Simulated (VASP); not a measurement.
# TiAl3F (Pm-3m) in VASP: a series of runs

TiAl3F is run at these levels: PBE; tasks: single point, relaxation of cell and atoms.

Everything below comes from runs of VASP 6.6.1. Logs are shortened: lines on timing, memory, paths and dates and some standing lists are left out, and cuts for length are marked.

## Step 1: The cell of the first run

Symmetry: Pm-3m, No. 221, cubic system. Conventional cell: a = 4.119 Å, b = 4.119 Å, c = 4.119 Å, α = 90.00°, β = 90.00°, γ = 90.00°. Within 2.7 Å of Ti (site symmetry m-3m) lie 6 Al at 2.06 Å. Within 2.7 Å of Al (site symmetry 4/mmm) lie 2 Ti at 2.06 Å. F (site symmetry m-3m) has 12 Al at 2.91 Å and 8 Ti at 3.57 Å within 3.8 Å.

The cell was generated, and may not be a known phase.

## Step 2: Single point, PBE, collinear spin

INCAR

```
SYSTEM = TiAl3F
  ALGO = Normal
  EDIFF = 1E-6
  ENCUT = 520
  GGA = PE
  ISIF = 2
  ISMEAR = 0
  ISPIN = 2
  LASPH = .True.
  LCHARG = .True.
  LELF = .True.
  LMAXMIX = 4
  LORBIT = 11
  LREAL = .False.
  LVHAR = .True.
  LWAVE = .False.
  MAGMOM = 1 0 0 0 0
  NBANDS = 26
  NELM = 150
  PREC = Accurate
  SIGMA = 0.1
```

KPOINTS

```
k-points
0
Gamma
  4 4 4
  0 0 0
```

POSCAR

```
TiAl3F
1.0
    4.1187695800      0.0000000000      0.0000000000
    0.0000000000      4.1187695800      0.0000000000
    0.0000000000      0.0000000000      4.1187695800
Ti Al F
1 3 1
Direct
    0.5000000000      0.5000000000      0.5000000000
    0.0000000000      0.5000000000      0.5000000000
    0.5000000000      0.0000000000      0.5000000000
    0.5000000000      0.5000000000      0.0000000000
    0.0000000000      0.0000000000      0.0000000000
```

Potentials or basis: VASP PAW PBE potentials, release 64 (Ti_sv, Al, F).

Started as:

```console
$ cat potpaw_PBE.64/Ti_sv/POTCAR potpaw_PBE.64/Al/POTCAR potpaw_PBE.64/F/POTCAR > POTCAR
$ mpirun -np 1 vasp_std > vasp.out
```

OUTCAR:

```text
SYSTEM = TiAl3F
   EDIFF = 1E-6
   ENCUT = 520
   GGA = PE
   ISIF = 2
   ISMEAR = 0
   ISPIN = 2
   LASPH = .True.
   LORBIT = 11
   LREAL = .False.
   NELM = 150
   PREC = Accurate

 ion  position               nearest neighbor table
   1  0.500  0.500  0.500-   2 2.06   3 2.06   4 2.06   4 2.06   3 2.06   2 2.06
   2  0.000  0.500  0.500-   1 2.06   1 2.06   4 2.91   4 2.91   3 2.91   3 2.91   3 2.91   4 2.91
                             4 2.91   3 2.91
   3  0.500  0.000  0.500-   1 2.06   1 2.06   4 2.91   4 2.91   2 2.91   2 2.91   4 2.91   4 2.91
                             2 2.91   2 2.91
   4  0.500  0.500  0.000-   1 2.06   1 2.06   3 2.91   2 2.91   2 2.91   3 2.91   3 2.91   3 2.91
                             2 2.91   2 2.91
   5  0.000  0.000  0.000-

  LATTYP: Found a simple cubic cell.
 ALAT       =     4.1187695800

  Lattice vectors:

 A1 = (   4.1187695800,   0.0000000000,   0.0000000000)
 A2 = (   0.0000000000,   4.1187695800,   0.0000000000)
 A3 = (   0.0000000000,   0.0000000000,   4.1187695800)

Analysis of symmetry for initial positions (statically):
=====================================================================
 Subroutine PRICEL returns:
 Original cell was already a primitive cell.

 Routine SETGRP: Setting up the symmetry group for a
 simple cubic supercell.

 Subroutine GETGRP returns: Found 48 space group operations
 (whereof 48 operations were pure point group operations)
 out of a pool of 48 trial point group operations.

The static configuration has the point symmetry O_h .

Analysis of symmetry for dynamics (positions and initial velocities):
=====================================================================
 Subroutine PRICEL returns:
 Original cell was already a primitive cell.

 Routine SETGRP: Setting up the symmetry group for a
 simple cubic supercell.

 Subroutine GETGRP returns: Found 48 space group operations
 (whereof 48 operations were pure point group operations)
 out of a pool of 48 trial point group operations.

The dynamic configuration has the point symmetry O_h .

Analysis of structural, dynamic, and magnetic symmetry:
=====================================================================
 Subroutine PRICEL returns:
 Original cell was already a primitive cell.

 Routine SETGRP: Setting up the symmetry group for a
 simple cubic supercell.

 Subroutine GETGRP returns: Found 48 space group operations
 (whereof 48 operations were pure point group operations)
 out of a pool of 48 trial point group operations.

The overall configuration has the point symmetry O_h .

 Subroutine INISYM returns: Found 48 space group operations
 (whereof 48 operations are pure point group operations),
 and found     1 'primitive' translations

----------------------------------------------------------------------------------------

                                     Primitive cell

  volume of cell :      69.8719

  direct lattice vectors                    reciprocal lattice vectors
     4.118769580  0.000000000  0.000000000     0.242790955  0.000000000  0.000000000
     0.000000000  4.118769580  0.000000000     0.000000000  0.242790955  0.000000000
     0.000000000  0.000000000  4.118769580     0.000000000  0.000000000  0.242790955

  length of vectors
     4.118769580  4.118769580  4.118769580     0.242790955  0.242790955  0.242790955

  position of ions in fractional coordinates (direct lattice)
     0.500000000  0.500000000  0.500000000
     0.000000000  0.500000000  0.500000000
     0.500000000  0.000000000  0.500000000
     0.500000000  0.500000000  0.000000000
     0.000000000  0.000000000  0.000000000

  ion indices of the primitive-cell ions
   primitive index   ion index
                 1           1
                 2           2
                 3           3
                 4           4
                 5           5

----------------------------------------------------------------------------------------

 KPOINTS: k-points

Automatic generation of k-mesh.
[... 24 lines left out ...]
  0.250000  0.000000  0.000000      6.000000
  0.500000  0.000000  0.000000      3.000000
  0.250000  0.250000  0.000000     12.000000
  0.500000  0.250000  0.000000     12.000000
  0.500000  0.500000  0.000000      3.000000
  0.250000  0.250000  0.250000      8.000000
  0.500000  0.250000  0.250000     12.000000
  0.500000  0.500000  0.250000      6.000000
  0.500000  0.500000  0.500000      1.000000
   k-points           NKPTS =     10   k-points in BZ     NKDIM =     10   number of bands    NBANDS=     26
   number of dos      NEDOS =    301   number of ions     NIONS =      5
   total plane-waves  NPLWV =  32768
   dimension x,y,z NGX =    32 NGY =   32 NGZ =   32
   dimension x,y,z NGXF=    64 NGYF=   64 NGZF=   64
   ions per type =               1   3   1
   NGX,Y,Z   is equivalent  to a cutoff of  12.92, 12.92, 12.92 a.u.
   NGXF,Y,Z  is equivalent  to a cutoff of  25.83, 25.83, 25.83 a.u.
 SYSTEM =  TiAl3F
   PREC   = accura    normal or accurate (medium, high low for compatibility)
   ISTART =      0    job   : 0-new  1-cont  2-samecut
   ICHARG =      2    charge: 1-file 2-atom 10-const
   ISPIN  =      2    spin polarized calculation?
   LNONCOLLINEAR =      F non collinear calculations
   LSORBIT =      F    spin-orbit coupling
   LASPH  =      T    aspherical Exc in radial PAW
   ENCUT  =  520.0 eV  38.22 Ry    6.18 a.u.   7.66  7.66  7.66*2*pi/ulx,y,z
   NELM   =    150;   NELMIN=  2; NELMDL= -5     # of ELM steps
   EDIFF  = 0.1E-05   stopping-criterion for ELM
   LREAL  =      F    real-space projection
   EDIFFG = 0.1E-04   stopping-criterion for IOM
   NSW    =      0    number of steps for IOM
   IBRION =     -1    ionic relax: 0-MD 1-quasi-New 2-CG
   NFREE  =      0    steps in history (QN), initial steepest desc. (CG)
   ISIF   =      2    stress and relaxation
   ISYM   =      2    0-nonsym 1-usesym 2-fastsym
   POTIM  = 0.5000    time-step for ionic-motion
   TEBEG  =    0.0;   TEEND  =   0.0 temperature during run
   PSTRESS=    0.0 pullay stress
   NELECT =      28.0000    total number of electrons
   NUPDOWN=      -1.0000    fix difference up-down
   EMIN   =  10.00;   EMAX   =-10.00  energy-range for DOS
   EFERMI =   0.00;   METHOD = LEGACY
   ISMEAR =     0;   SIGMA  =   0.10  broadening in eV -4-tet -1-fermi 0-gaus
   EFERMI_NEDOS =   21; number of points for ismear=-14 and -15
   IALGO  =     38    algorithm
   IMIX   =      4    mixing-type and parameters
     AMIX     =   0.40;   BMIX     =  1.00
     AMIX_MAG =   1.60;   BMIX_MAG =  1.00
  volume/ion in A,a.u.               =      13.97        94.30
  Fermi-wavevector in a.u.,A,eV,Ry     =   1.206961  2.280826 19.820363  1.456756
  Thomas-Fermi vector in A             =   2.342613
   LORBIT       =     11    0 simple, 1 ext, 2 COOP (PROOUT), +10 PAW based schemes
   GGA     = PE    functional components
   LHFCALC =     F    Hartree Fock is set to
   AEXX    =    0.0000 exact exchange contribution
   IVDW    =     0    specifies the selected vdW correction
   LEPSILON=     F    determine dielectric tensor
   LRPA    =     F    only Hartree local field effects (RPA)
 spin polarized calculation
 Gauss-broadening in eV      SIGMA  =   0.10
  energy-cutoff  :      520.00
  volume of cell :       69.87
 maximum number of plane-waves:      1924
 NGX is ok and might be reduce to    32

 number of electron      28.0000014 magnetization       1.6206531

 Free energy of the ion-electron system (eV)
  ---------------------------------------------------
  ext. energy  EPLUGINS =         0.00000000
  ---------------------------------------------------
  free energy    TOTEN  =       -10.82373216 eV

  energy without entropy =      -10.80439411  energy(sigma->0) =      -10.81406314

 E-fermi :   6.6312     XC(G=0): -10.5563

 val. band max:        6.5969814446   @ k =   0.2500   0.2500   0.0000
 cond. band min:       6.6468263205   @ k =   0.5000   0.2500   0.0000
 fundamental gap:      0.0498448759
 Fermi energy:         6.6312481487

 spin component 1

 k-point     1 :       0.0000    0.0000    0.0000
  band No.  band energies     occupation
      1     -48.1506      1.00000
      2     -24.8464      1.00000
      3     -24.8464      1.00000
      4     -24.8464      1.00000
      5     -14.7305      1.00000
      6      -1.3075      1.00000
[... 279 lines left out ...]
     25      18.8893      0.00000
     26      18.8893      0.00000
 Fermi energy:         6.6312481487

 spin component 2

 k-point     1 :       0.0000    0.0000    0.0000
  band No.  band energies     occupation
      1     -47.3195      1.00000
      2     -23.9967      1.00000
      3     -23.9967      1.00000
      4     -23.9967      1.00000
      5     -14.6980      1.00000
      6      -0.9924      1.00000
[... 279 lines left out ...]
     25      18.9185      0.00000
     26      18.9185      0.00000

------------------------ aborting loop because EDIFF is reached ----------------------------------------

  FORCE on cell =-STRESS in cart. coord.  units (eV):
  Direction    XX          YY          ZZ          XY          YZ          ZX
  --------------------------------------------------------------------------------------
  -------------------------------------------------------------------------------------
  Total       24.0680393     24.0680393     24.0680393     -0.0000000     -0.0000000      0.0000000
  in kB      551.8852721    551.8852721    551.8852721     -0.0000000     -0.0000000      0.0000000
  external PRESSURE =     551.8852721 kB  Pullay stress =       0.0000000 kB

 VOLUME and BASIS-vectors are now :
 -----------------------------------------------------------------------------
  energy-cutoff  :      520.00
  volume of cell :       69.87
      direct lattice vectors                 reciprocal lattice vectors
     4.118769580  0.000000000  0.000000000     0.242790955  0.000000000  0.000000000
     0.000000000  4.118769580  0.000000000     0.000000000  0.242790955  0.000000000
     0.000000000  0.000000000  4.118769580     0.000000000  0.000000000  0.242790955

 POSITION                                       TOTAL-FORCE (eV/Angst)
 -----------------------------------------------------------------------------------
      2.05938      2.05938      2.05938         0.000000      0.000000      0.000000
      0.00000      2.05938      2.05938         0.000000      0.000000      0.000000
      2.05938      0.00000      2.05938         0.000000      0.000000      0.000000
      2.05938      2.05938      0.00000         0.000000      0.000000      0.000000
      0.00000      0.00000      0.00000         0.000000      0.000000      0.000000
 -----------------------------------------------------------------------------------
    total drift:                                0.000000      0.000000     -0.000000

  FREE ENERGIE OF THE ION-ELECTRON SYSTEM (eV)
  ---------------------------------------------------
  free  energy   TOTEN  =       -10.8237321641 eV

  energy  without entropy=      -10.8043941096  energy(sigma->0) =      -10.81406314

 total charge

# of ion       s       p       d       tot
------------------------------------------
    1        2.369   6.158   3.279  11.806
    2        0.594   0.339   0.000   0.934
    3        0.594   0.339   0.000   0.934
    4        0.594   0.339   0.000   0.934
    5        1.753   4.261   0.000   6.014
--------------------------------------------------
tot          5.905  11.438   3.279  20.621

 magnetization (x)

# of ion       s       p       d       tot
------------------------------------------
    1        0.039   0.019   1.050   1.108
    2       -0.002   0.063   0.000   0.061
    3       -0.002   0.063   0.000   0.061
    4       -0.002   0.063   0.000   0.061
    5       -0.000   0.018   0.000   0.018
--------------------------------------------------
tot          0.032   0.226   1.050   1.308
```

Wall time 18 s (1 thread of Intel Xeon 6975P-C (Granite Rapids), shared host); peak memory 0.21 GiB.

Results:

| Quantity | Value |
| --- | --- |
| Free energy | -10.8237 eV |
| Pressure | 55.2 GPa |
| Net moment | 1.62 μB per cell |
| Site moments | Ti +1.11; Al +0.06; F +0.02 μB |
| Valence electrons inside the program's atomic spheres | Ti 11.81; Al 0.93; F 6.01 |

Caveat: the k points lie up to 0.38 Å⁻¹ apart.

(Continued in part 2 of 2.)
